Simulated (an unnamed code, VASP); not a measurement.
**Ca in VASP and in the unnamed code**

```
Ca
1.0
    -2.28671    2.28671    2.02476
     2.28671   -2.28671    2.02476
     2.28671    2.28671   -2.02476
Ca
1
Direct
  0.00000 0.00000 0.00000
```

Alike in both runs: task relaxation of cell and atoms; functional PBE; k mesh 18 × 18 × 18; occupations gaussian, width 0.1 eV; no spin polarisation.

```csv
,VASP,unnamed code
version,VASP 6.6.1,unnamed code
potentials or method,"VASP PAW PBE potentials, release 64 (Ca_sv)","scalar-relativistic, plane waves, PAW"
plane-wave cutoff (eV),600,420
valence electrons in the cell,10,10
```

|  | VASP | unnamed code | unnamed code less VASP |
| --- | --- | --- | --- |
| gap on the k mesh at the Fermi level, each at its own relaxed structure (eV) | none | none | - |
| relaxed volume (Å³/atom) | 42.14 | 42.08 | -0.053 |
| relaxed length of the cell vector where the two differ most in proportion (Å) | 3.800 | 3.800 | -0.0009 |

A gap of «none» marks a metal or a gap that the smearing closes.
